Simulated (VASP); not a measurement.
# TiO2 (P-1) in VASP: a series of runs

Runs on TiO2. Level: PBEsol. Tasks: single point.

Everything below comes from runs of VASP 6.6.1. Logs are shortened: lines on timing, memory, paths and dates and some standing lists are left out, and cuts for length are marked.

### 1 The cell of the first run

The typed cell holds 12 atoms: a = 3.771 Å, b = 3.771 Å, c = 9.639 Å, α = 95.61°, β = 84.39°, γ = 90.00°.

### 2 Single point, PBEsol (the part above a cut slid along it)

Input file INCAR:

```
SYSTEM = TiO2
PREC = Accurate
ENCUT = 520
EDIFF = 1E-7
ISMEAR = 0
SIGMA = 0.05
LREAL = .False.
LASPH = .True.
NELM = 80
ALGO = Normal
ISIF = 2
LWAVE = .False.
LCHARG = .False.
GGA = PS
NBANDS = 60
```

Input file KPOINTS:

```
regular mesh
0
Gamma
  7 7 3
  0 0 0
```

Input file POSCAR:

```
TiO2
1.0
   -3.7706690430      0.0000000000      0.0000000000
    0.0000000000     -3.7706690430      0.0000000000
   -0.9426672608      0.9426672608      9.5463353711
Ti O
4 8
Direct
   -0.2187500000      0.2187500000      0.8750000000
    0.4062500000      0.5937500000      0.3750000000
    0.3437500000      0.1562500000      0.6250000000
   -0.0312500000      0.5312500000      0.1250000000
    0.3543450834      0.6456549166      0.5826196664
    0.9793450834      1.0206549166      0.0826196664
    0.2918450834      0.2081549166      0.8326196664
    0.9168450834      0.5831549166      0.3326196664
    0.3956549166      0.1043450834      0.4173803336
   -0.2293450834      0.7293450834      0.9173803336
   -0.1668450834      0.1668450834      0.6673803336
    0.4581549166      0.5418450834      0.1673803336
```

Potentials or basis: VASP PAW PBE potentials, release 64 (Ti_sv, O).

Command:

```console
$ cat potpaw_PBE.64/Ti_sv/POTCAR potpaw_PBE.64/O/POTCAR > POTCAR
$ mpirun -np 1 vasp_std > vasp.out
```

OUTCAR:

```text
SYSTEM = TiO2
   PREC = Accurate
   ENCUT = 520
   EDIFF = 1E-7
   ISMEAR = 0
   LREAL = .False.
   LASPH = .True.
   NELM = 80
   ISIF = 2
   GGA = PS

 ion  position               nearest neighbor table
   1  0.781  0.219  0.875-   7 1.93  10 1.93   7 1.93  10 1.93  11 1.98   6 2.39   4 2.73
   2  0.406  0.594  0.375-   8 1.93   9 1.93   8 1.93   9 1.93   5 1.98  12 1.98
   3  0.344  0.156  0.625-   5 1.93  11 1.93   5 1.93  11 1.93   9 1.98   7 1.98
   4  0.969  0.531  0.125-   6 1.93  12 1.93   6 1.93  12 1.93   8 1.98  10 2.39   1 2.73
   5  0.354  0.646  0.583-   3 1.93   3 1.93   2 1.98
   6  0.979  0.021  0.083-   4 1.93   4 1.93   1 2.39
   7  0.292  0.208  0.833-   1 1.93   1 1.93   3 1.98
   8  0.917  0.583  0.333-   2 1.93   2 1.93   4 1.98
   9  0.396  0.104  0.417-   2 1.93   2 1.93   3 1.98
  10  0.771  0.729  0.917-   1 1.93   1 1.93   4 2.39
  11  0.833  0.167  0.667-   3 1.93   3 1.93   1 1.98
  12  0.458  0.542  0.167-   4 1.93   4 1.93   2 1.98

  LATTYP: Found a base centered monoclinic cell.
 ALAT       =     5.3325312998
 B/A-ratio  =     1.0000000000
 C/A-ratio  =     1.8075788906
 COS(beta)  =    -0.1383065499

  Lattice vectors:

 A1 = (   0.0000000000,  -3.7706690430,   0.0000000000)
 A2 = (   3.7706690430,   0.0000000000,   0.0000000000)
 A3 = (  -0.9426672608,   0.9426672608,   9.5463353711)

Analysis of symmetry for initial positions (statically):
=====================================================================
 Subroutine PRICEL returns:
 Original cell was already a primitive cell.

 Routine SETGRP: Setting up the symmetry group for a
 base centered monoclinic supercell.

 Subroutine GETGRP returns: Found  2 space group operations
 (whereof  1 operations were pure point group operations)
 out of a pool of  4 trial point group operations.

The static configuration has the point symmetry C_1 .
 The point group associated with its full space group is S_2 .

Analysis of symmetry for dynamics (positions and initial velocities):
=====================================================================
 Subroutine PRICEL returns:
 Original cell was already a primitive cell.

 Routine SETGRP: Setting up the symmetry group for a
 base centered monoclinic supercell.

 Subroutine GETGRP returns: Found  2 space group operations
 (whereof  1 operations were pure point group operations)
 out of a pool of  4 trial point group operations.

The dynamic configuration has the point symmetry C_1 .
 The point group associated with its full space group is S_2 .

 Subroutine INISYM returns: Found  2 space group operations
 (whereof  1 operations are pure point group operations),
 and found     1 'primitive' translations

----------------------------------------------------------------------------------------

                                     Primitive cell

  volume of cell :     135.7293

  direct lattice vectors                    reciprocal lattice vectors
    -3.770669043  0.000000000  0.000000000    -0.265204925  0.000000000 -0.026188060
     0.000000000 -3.770669043  0.000000000     0.000000000 -0.265204925  0.026188060
    -0.942667261  0.942667261  9.546335371     0.000000000  0.000000000  0.104752239

  length of vectors
     3.770669043  3.770669043  9.638971011     0.266494778  0.266494778  0.104752239

  position of ions in fractional coordinates (direct lattice)
     0.781250000  0.218750000  0.875000000
     0.406250000  0.593750000  0.375000000
     0.343750000  0.156250000  0.625000000
     0.968750000  0.531250000  0.125000000
     0.354345083  0.645654917  0.582619666
     0.979345083  0.020654917  0.082619666
     0.291845083  0.208154917  0.832619666
     0.916845083  0.583154917  0.332619666
     0.395654917  0.104345083  0.417380334
     0.770654917  0.729345083  0.917380334
     0.833154917  0.166845083  0.667380334
     0.458154917  0.541845083  0.167380334

  ion indices of the primitive-cell ions
   primitive index   ion index
                 1           1
                 2           2
                 3           3
                 4           4
                 5           5
                 6           6
                 7           7
                 8           8
                 9           9
                10          10
                11          11
                12          12

----------------------------------------------------------------------------------------

 KPOINTS: regular mesh

Automatic generation of k-mesh.
 Grid dimensions read from file:
 generate k-points for:    7    7    3

 Generating k-lattice:

  Cartesian coordinates                     Fractional coordinates (reciprocal lattice)
    -0.037886418  0.000000000 -0.003741151     0.142857143  0.000000000 -0.000000000
     0.000000000 -0.037886418  0.003741151     0.000000000  0.142857143  0.000000000
     0.000000000  0.000000000  0.034917413     0.000000000  0.000000000  0.333333333

  Length of vectors
     0.038070683  0.038070683  0.034917413

  Shift w.r.t. Gamma in fractional coordinates (k-lattice)
     0.000000000  0.000000000  0.000000000

 Subroutine IBZKPT returns following result:
 ===========================================

 Found     74 irreducible k-points:

 Following reciprocal coordinates:
            Coordinates               Weight
  0.000000  0.000000  0.000000      1.000000
  0.142857  0.000000  0.000000      2.000000
  0.000000  0.142857  0.000000      2.000000
  0.285714  0.000000  0.000000      2.000000
  0.000000  0.285714 -0.000000      2.000000
  0.428571  0.000000  0.000000      2.000000
[... 16 lines left out ...]
 -0.285714  0.285714 -0.000000      2.000000
  0.428571  0.428571  0.000000      2.000000
 [... further k-points ...]
   k-points           NKPTS =     74   k-points in BZ     NKDIM =     74   number of bands    NBANDS=     60
   number of dos      NEDOS =    301   number of ions     NIONS =     12
   total plane-waves  NPLWV =  56448
   dimension x,y,z NGX =    28 NGY =   28 NGZ =   72
   dimension x,y,z NGXF=    56 NGYF=   56 NGZF=  144
   ions per type =               4   8
   NGX,Y,Z   is equivalent  to a cutoff of  12.34, 12.34, 12.42 a.u.
   NGXF,Y,Z  is equivalent  to a cutoff of  24.69, 24.69, 24.84 a.u.
 SYSTEM =  TiO2
   PREC   = accura    normal or accurate (medium, high low for compatibility)
   ISTART =      0    job   : 0-new  1-cont  2-samecut
   ICHARG =      2    charge: 1-file 2-atom 10-const
   ISPIN  =      1    spin polarized calculation?
   LNONCOLLINEAR =      F non collinear calculations
   LSORBIT =      F    spin-orbit coupling
   LASPH  =      T    aspherical Exc in radial PAW
   ENCUT  =  520.0 eV  38.22 Ry    6.18 a.u.   7.01  7.01 17.92*2*pi/ulx,y,z
   NELM   =     80;   NELMIN=  2; NELMDL= -5     # of ELM steps
   EDIFF  = 0.1E-06   stopping-criterion for ELM
   LREAL  =      F    real-space projection
   EDIFFG = 0.1E-05   stopping-criterion for IOM
   NSW    =      0    number of steps for IOM
   IBRION =     -1    ionic relax: 0-MD 1-quasi-New 2-CG
   NFREE  =      0    steps in history (QN), initial steepest desc. (CG)
   ISIF   =      2    stress and relaxation
   ISYM   =      2    0-nonsym 1-usesym 2-fastsym
   POTIM  = 0.5000    time-step for ionic-motion
   TEBEG  =    0.0;   TEEND  =   0.0 temperature during run
   PSTRESS=    0.0 pullay stress
   NELECT =      96.0000    total number of electrons
   NUPDOWN=      -1.0000    fix difference up-down
   EMIN   =  10.00;   EMAX   =-10.00  energy-range for DOS
   EFERMI =   0.00;   METHOD = LEGACY
   ISMEAR =     0;   SIGMA  =   0.05  broadening in eV -4-tet -1-fermi 0-gaus
   EFERMI_NEDOS =   21; number of points for ismear=-14 and -15
   IALGO  =     38    algorithm
   IMIX   =      4    mixing-type and parameters
     AMIX     =   0.40;   BMIX     =  1.00
     AMIX_MAG =   1.60;   BMIX_MAG =  1.00
  volume/ion in A,a.u.               =      11.31        76.33
  Fermi-wavevector in a.u.,A,eV,Ry     =   1.458615  2.756383 28.947188  2.127558
  Thomas-Fermi vector in A             =   2.575279
   LORBIT       =      0    0 simple, 1 ext, 2 COOP (PROOUT), +10 PAW based schemes
   GGA     = PS    functional components
   LHFCALC =     F    Hartree Fock is set to
   AEXX    =    0.0000 exact exchange contribution
   IVDW    =     0    specifies the selected vdW correction
   LEPSILON=     F    determine dielectric tensor
   LRPA    =     F    only Hartree local field effects (RPA)
 non-spin polarized calculation
 Gauss-broadening in eV      SIGMA  =   0.05
  energy-cutoff  :      520.00
  volume of cell :      135.73
 maximum number of plane-waves:      3674
   NGX = 15   NGY = 15   NGZ = 35

 number of electron      95.9999971 magnetization

 Free energy of the ion-electron system (eV)
  ---------------------------------------------------
  ext. energy  EPLUGINS =         0.00000000
  ---------------------------------------------------
  free energy    TOTEN  =      -109.75141319 eV

  energy without entropy =     -109.75141319  energy(sigma->0) =     -109.75141319

 E-fermi :   4.7101     XC(G=0): -11.0800

 val. band max:        4.3775471184   @ k =  -0.1429   0.0000   0.3333
 cond. band min:       5.4596039757   @ k =   0.0000   0.0000   0.3333
 fundamental gap:      1.0820568573
 Fermi energy:         4.7101220011

 k-point     1 :       0.0000    0.0000    0.0000
  band No.  band energies     occupation
      1     -52.8138      2.00000
      2     -52.7824      2.00000
      3     -52.6852      2.00000
      4     -52.6418      2.00000
      5     -29.3999      2.00000
      6     -29.2065      2.00000
[... 52 lines left out ...]
     59       7.4806      0.00000
     60       7.5964      0.00000

 k-point     2 :       0.1429    0.0000    0.0000
  band No.  band energies     occupation
      1     -52.8130      2.00000
      2     -52.7816      2.00000
      3     -52.6850      2.00000
      4     -52.6418      2.00000
      5     -29.3983      2.00000
      6     -29.2483      2.00000
[... 1383 lines left out ...]
      4     -52.6402      2.00000
      5     -29.3749      2.00000
      6     -29.3636      2.00000
[... 52 lines left out ...]
     59       8.1816      0.00000
     60       8.2693      0.00000

 [... further k-points ...]

------------------------ aborting loop because EDIFF is reached ----------------------------------------

  FORCE on cell =-STRESS in cart. coord.  units (eV):
  Direction    XX          YY          ZZ          XY          YZ          ZX
  --------------------------------------------------------------------------------------
  -------------------------------------------------------------------------------------
  Total        2.8976679     -8.8090409      2.8277058      4.0586697     -5.6858447     -1.1748977
  in kB       34.2046912   -103.9838020     33.3788435     47.9094042    -67.1169261    -13.8687431
  external PRESSURE =     -12.1334224 kB  Pullay stress =       0.0000000 kB

 VOLUME and BASIS-vectors are now :
 -----------------------------------------------------------------------------
  energy-cutoff  :      520.00
  volume of cell :      135.73
      direct lattice vectors                 reciprocal lattice vectors
    -3.770669043  0.000000000  0.000000000    -0.265204925  0.000000000 -0.026188060
     0.000000000 -3.770669043  0.000000000     0.000000000 -0.265204925  0.026188060
    -0.942667261  0.942667261  9.546335371     0.000000000  0.000000000  0.104752239

 POSITION                                       TOTAL-FORCE (eV/Angst)
 -----------------------------------------------------------------------------------
     -3.77067      0.00000      8.35304         0.242320      0.448229     -1.179704
     -1.88533     -1.88533      3.57988        -0.009493      0.005446     -0.101970
     -1.88533      0.00000      5.96646         0.009493     -0.005446      0.101970
     -3.77067     -1.88533      1.19329        -0.242320     -0.448229      1.179704
     -1.88533     -1.88533      5.56188         0.008516     -0.002764     -0.058330
     -3.77067      0.00000      0.78872        -0.921104     -3.295354      1.524457
     -1.88533      0.00000      7.94847        -0.170050     -0.147396     -0.098705
     -3.77067     -1.88533      3.17530         0.049694      0.002177     -0.381335
     -1.88533      0.00000      3.98445        -0.008516      0.002764      0.058330
     -3.77067     -1.88533      8.75762         0.921104      3.295354     -1.524457
     -3.77067      0.00000      6.37104        -0.049694     -0.002177      0.381335
     -1.88533     -1.88533      1.59787         0.170050      0.147396      0.098705
 -----------------------------------------------------------------------------------
    total drift:                               -0.000000     -0.000000      0.000000

  FREE ENERGIE OF THE ION-ELECTRON SYSTEM (eV)
  ---------------------------------------------------
  free  energy   TOTEN  =      -109.7514131905 eV

  energy  without entropy=     -109.7514131905  energy(sigma->0) =     -109.75141319
```

Run time: 8.6 min. Hardware: 1 thread of Intel Xeon 6975P-C (Granite Rapids), shared host; peak memory 0.5 GiB.

Results:

* Free energy: -109.7514 eV
* Pressure: -1.2 GPa
* Largest force: 3.746 eV/Å
* Band gap on the k mesh: 1.08 eV (least direct gap 1.09 eV)

Forces in eV/Å, atoms in the order of the input:
```
Ti   0.242  0.448 -1.180
Ti  -0.009  0.005 -0.102
Ti   0.009 -0.005  0.102
Ti  -0.242 -0.448  1.180
O    0.009 -0.003 -0.058
O   -0.921 -3.295  1.524
O   -0.170 -0.147 -0.099
O    0.050  0.002 -0.381
O   -0.009  0.003  0.058
O    0.921  3.295 -1.524
O   -0.050 -0.002  0.381
O    0.170  0.147  0.099
```

Levels at points of the mesh, in eV from the valence-band top:
| k point | band 45 | band 46 | band 47 | band 48 | band 49 | band 50 | band 51 | band 52 |
| --- | --- | --- | --- | --- | --- | --- | --- | --- |
| (0.00, 0.00, 0.00) | -1.41 | -1.31 | -1.03 | -0.01 | 1.10 | 1.29 | 1.64 | 1.68 |

Caveat: the cell differs from its parent crystal (the part above a cut slid along it); the stress differs along the axes, from -10 to 3 GPa; the PAW data sets were made with another functional, which shifts forces and pressure a little. A k mesh can miss the band edges.

### 3 Single point, PBEsol (the part above a cut slid along it)

Input file INCAR:

```
SYSTEM = TiO2
PREC = Accurate
ENCUT = 520
EDIFF = 1E-6
ISMEAR = 0
SIGMA = 0.05
LREAL = .FALSE.
LASPH = .TRUE.
NELM = 60
ALGO = Normal
ISIF = 2
LWAVE = .FALSE.
LCHARG = .TRUE.
GGA = PS
LELF = .TRUE.
LVHAR = .TRUE.
NBANDS = 60
```

Input file KPOINTS:

```
Automatic mesh
0
G
  7 7 3
  0 0 0
```

Input file POSCAR:

```
TiO2
1.0
   -3.7706690430      0.0000000000      0.0000000000
    0.0000000000     -3.7706690430      0.0000000000
   -1.5712377902      1.5712377902      9.5463353711
Ti O
4 8
Direct
   -0.3646125000      0.3646125000      0.8750000000
    0.3437375000      0.6562625000      0.3750000000
    0.2395625000      0.2604375000      0.6250000000
   -0.0520875000      0.5520875000      0.1250000000
    0.2572223850      0.7427776150      0.5826196664
    0.9655723850      1.0344276150      0.0826196664
    0.1530473850      0.3469526150      0.8326196664
    0.8613973850      0.6386026150      0.3326196664
    0.3260776150      0.1739223850      0.4173803336
   -0.3822723850      0.8822723850      0.9173803336
   -0.2780973850      0.2780973850      0.6673803336
    0.4302526150      0.5697473850      0.1673803336
```

Potentials or basis: VASP PAW PBE potentials, release 64 (Ti_sv, O).

Command:

```console
$ cat potpaw_PBE.64/Ti_sv/POTCAR potpaw_PBE.64/O/POTCAR > POTCAR
$ mpirun -np 1 vasp_std > vasp.out
```

Wall time 6.9 min (1 thread of Intel Xeon 6975P-C (Granite Rapids), shared host); peak memory 0.5 GiB.

Results (log left out):

| Property | Result |
| --- | --- |
| Free energy | -109.0953 eV |
| Pressure | -2.6 GPa |
| Largest force | 2.009 eV/Å |
| Band gap on the k mesh | 0.80 eV (least direct gap 0.81 eV) |

Forces on the atoms (eV/Å):
```
Ti   0.489  0.220 -1.937
Ti  -0.015  0.002  0.011
Ti   0.015 -0.002 -0.011
Ti  -0.489 -0.220  1.937
O    0.000 -0.002 -0.177
O   -0.775 -1.068  1.325
O    0.110 -0.169  0.633
O   -0.002  0.009 -0.437
O    0.000  0.002  0.177
O    0.775  1.068 -1.325
O    0.002 -0.009  0.437
O   -0.110  0.169 -0.633
```

Stress tensor (GPa, compression positive):
```
  8.48   1.72  -3.38
  1.72 -18.09  -1.82
 -3.38  -1.82   1.91
```

Levels at points of the mesh, in eV from the valence-band top:
```
           k point  band 45  band 46  band 47  band 48  band 49  band 50  band 51  band 52
(0.00, 0.00, 0.00)    -1.54    -1.50    -1.34    -0.01     0.80     1.14     1.36     1.46
```

Caveat: the cell differs from its parent crystal (the part above a cut slid along it); the stress differs along the axes, from -18 to 8 GPa; the PAW data sets were made with another functional, which shifts forces and pressure a little. A k mesh can miss the band edges.
